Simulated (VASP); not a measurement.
Input of a VASP 6.6.1 run:

The input INCAR:

```
PREC     = Accurate       # precision mode
ENCUT    = 600            # plane-wave cutoff, eV
EDIFF    = 1E-6           # SCF threshold, eV
ISMEAR   = -1             # smearing method
SIGMA    = 0.08           # smearing width, eV
LREAL    = False          # projectors in reciprocal space
LASPH    = True           # aspherical terms in the spheres
NELM     = 80             # most SCF steps
ALGO     = Normal         # electronic algorithm
ISIF     = 3              # what is computed and relaxed
LWAVE    = False          # write WAVECAR
LCHARG   = False          # write CHGCAR
IBRION   = 2              # ionic algorithm
NSW      = 60             # ionic steps
EDIFFG   = -0.005         # ionic threshold
```

Contents of KPOINTS:

```
Automatic mesh
0
Gamma
  12 12 12
```

File POSCAR:

```
K
1.0
    0.0000000000      3.1802824005      3.1802824005
    3.1802824005      0.0000000000      3.1802824005
    3.1802824005      3.1802824005      0.0000000000
K
1
Direct
    0.0000000000      0.0000000000      0.0000000000
```

Potentials or basis: VASP PAW LDA potentials, release 64 (K_sv).

Command:

```console
$ cat potpaw_LDA.64/K_sv/POTCAR > POTCAR
$ mpirun -np 1 vasp_std > vasp.out
```

**Question.** Predict the band gap on the k mesh.

**Answer.** Zero (an odd number of electrons rules out a gap without spin polarisation).

Final structure:
```
CELL_PARAMETERS angstrom
0.00000 3.18028 3.18028
3.18028 0.00000 3.18028
3.18028 3.18028 0.00000
ATOMIC_POSITIONS crystal
K 0.00000 0.00000 0.00000
```

Cost: the LDA cell relaxation behind this needed 23 s of wall time on one MPI rank of Intel Xeon Platinum 8275CL (Skylake/Cascade Lake). The host was shared, so the time is rough.
